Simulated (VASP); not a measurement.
# Rb (Pm-3m) in VASP: a series of runs, part 2 of 2

VASP 6.6.1.

### 4 Single point, PBE (102.87 Å³/atom)

This run uses another cell than the first one, of 102.87 Å³/atom.

INCAR

```
SYSTEM = Rb
PREC = Accurate
ENCUT = 520
EDIFF = 1E-6
ISMEAR = -1
SIGMA = 0.08
LREAL = .FALSE.
LASPH = .TRUE.
NELM = 100
ALGO = Normal
ISIF = 2
LWAVE = .FALSE.
LCHARG = .FALSE.
GGA = PE
NBANDS = 10
```

KPOINTS

```
Automatic mesh
0
G
  10 10 10
  0 0 0
```

POSCAR

```
Rb
1.0
    4.6855262949      0.0000000000      0.0000000000
    0.0000000000      4.6855262949      0.0000000000
    0.0000000000      0.0000000000      4.6855262949
Rb
1
Direct
    0.0000000000      0.0000000000      0.0000000000
```

Potentials or basis: VASP PAW PBE potentials, release 64 (Rb_sv).

Command:

```bash
$ cat potpaw_PBE.64/Rb_sv/POTCAR > POTCAR
$ mpirun -np 1 vasp_std > vasp.out
```

OUTCAR:

```text
SYSTEM = Rb
   PREC = Accurate
   ENCUT = 520
   EDIFF = 1E-6
   ISMEAR = -1
   LREAL = .FALSE.
   LASPH = .TRUE.
   NELM = 100
   ISIF = 2
   GGA = PE

 ion  position               nearest neighbor table
   1  0.000  0.000  0.000-

  LATTYP: Found a simple cubic cell.
 ALAT       =     4.6855262949

  Lattice vectors:

 A1 = (   4.6855262949,   0.0000000000,   0.0000000000)
 A2 = (   0.0000000000,   4.6855262949,   0.0000000000)
 A3 = (   0.0000000000,   0.0000000000,   4.6855262949)

Analysis of symmetry for initial positions (statically):
=====================================================================
 Subroutine PRICEL returns:
 Original cell was already a primitive cell.

 Routine SETGRP: Setting up the symmetry group for a
 simple cubic supercell.

 Subroutine GETGRP returns: Found 48 space group operations
 (whereof 48 operations were pure point group operations)
 out of a pool of 48 trial point group operations.

The static configuration has the point symmetry O_h .

Analysis of symmetry for dynamics (positions and initial velocities):
[... 163 lines left out ...]

 k-point     1 :       0.0000    0.0000    0.0000
  band No.  band energies     occupation
      1     -29.3222      2.00000
      2     -13.3592      2.00000
      3     -13.3592      2.00000
      4     -13.3592      2.00000
      5      -2.0430      2.00000
      6       2.1002      0.00000
      7       2.1002      0.00000
      8       5.2965      0.00000
      9       5.2966      0.00000
     10       5.2970      0.00000
[... 287 lines left out ...]
 k-point    24 :       0.3000    0.1000    0.1000
  band No.  band energies     occupation
      1     -29.3192      2.00000
      2     -13.4248      2.00000
      3     -13.3627      2.00000
      4     -13.3619      2.00000
      5      -1.1606      1.99998
      6       1.3551      0.00000
      7       2.4011      0.00000
      8       3.6800      0.00000
      9       3.8447      0.00000
     10       4.9984      0.00000

 [... further k-points ...]

------------------------ aborting loop because EDIFF is reached ----------------------------------------

  FORCE on cell =-STRESS in cart. coord.  units (eV):
  Direction    XX          YY          ZZ          XY          YZ          ZX
  --------------------------------------------------------------------------------------
  -------------------------------------------------------------------------------------
  Total       -0.0473301     -0.0473301     -0.0473301      0.0000000      0.0000000     -0.0000000
  in kB       -0.7371782     -0.7371782     -0.7371782      0.0000000      0.0000000     -0.0000000
  external PRESSURE =      -0.7371782 kB  Pullay stress =       0.0000000 kB

 VOLUME and BASIS-vectors are now :
 -----------------------------------------------------------------------------
  energy-cutoff  :      520.00
  volume of cell :      102.87
      direct lattice vectors                 reciprocal lattice vectors
     4.685526295  0.000000000  0.000000000     0.213423197  0.000000000  0.000000000
     0.000000000  4.685526295  0.000000000     0.000000000  0.213423197  0.000000000
     0.000000000  0.000000000  4.685526295     0.000000000  0.000000000  0.213423197

 POSITION                                       TOTAL-FORCE (eV/Angst)
 -----------------------------------------------------------------------------------
      0.00000      0.00000      0.00000         0.000000      0.000000      0.000000
 -----------------------------------------------------------------------------------
    total drift:                                0.000000      0.000000     -0.000000

  FREE ENERGIE OF THE ION-ELECTRON SYSTEM (eV)
  ---------------------------------------------------
  free  energy   TOTEN  =        -0.8502090671 eV

  energy  without entropy=       -0.8319180411  energy(sigma->0) =       -0.84106355
```

OSZICAR:

```text
N       E                     dE             d eps       ncg     rms          rms(c)
DAV:   1     0.442208984102E+02    0.44221E+02   -0.31114E+03  1120   0.635E+02
DAV:   2     0.212294526882E+01   -0.42098E+02   -0.40681E+02  1266   0.123E+02
DAV:   3    -0.709512852794E+00   -0.28325E+01   -0.28266E+01  1460   0.332E+01
DAV:   4    -0.848385314527E+00   -0.13887E+00   -0.13876E+00  1632   0.613E+00
DAV:   5    -0.850336266451E+00   -0.19510E-02   -0.19503E-02  1556   0.745E-01    0.980E-01
DAV:   6    -0.850045019225E+00    0.29125E-03   -0.19937E-03  1634   0.245E-01    0.594E-01
DAV:   7    -0.850119516048E+00   -0.74497E-04   -0.32241E-03  1654   0.311E-01    0.519E-02
DAV:   8    -0.850194940704E+00   -0.75425E-04   -0.14951E-04  1370   0.945E-02    0.299E-02
DAV:   9    -0.850209919487E+00   -0.14979E-04   -0.16898E-05  1538   0.297E-02    0.778E-03
DAV:  10    -0.850209067076E+00    0.85241E-06   -0.83421E-06  1632   0.159E-02
   1 F= -.85020907E+00 E0= -.84106355E+00  d E =-.182910E-01
```

stdout:

```text
POSCAR found type information on POSCAR Rb
 POSCAR found :  1 types and       1 ions
 scaLAPACK will be used
 LDA part: xc-table for (Slater+PW92), standard interpolation
 POSCAR, INCAR and KPOINTS ok, starting setup
 FFT: planning ... GRIDC
 FFT: planning ... GRID_SOFT
 FFT: planning ... GRID
 WAVECAR not read
 entering main loop
```

It took 48 s on 1 thread of Intel Xeon 8259CL, shared host; peak memory 0.22 GiB.

Results:

```yaml
Free_energy: -0.8502 eV
Pressure: -0.1 GPa
Band_gap_on_the_k_mesh: zero (an odd number of electrons rules out a gap without spin polarisation)
```

### 5 The runs side by side

| cell | gap on the mesh (eV) | pressure (GPa) |
| --- | --- | --- |
| a = 4.594 Å, 1 atom | none | 0.0 |
| a = 4.655 Å, 1 atom | none | 0.0 |
| a = 4.686 Å, 1 atom | none | -0.1 |

Alike in all rows: task single point; level PBE; potentials or basis VASP PAW PBE potentials, release 64 (Rb_sv); no spin polarisation; k mesh 10 × 10 × 10; cutoff (eV) 520; smearing fermi-dirac 0.08 eV.

Absolute energies hang on the potentials; compare differences alone.
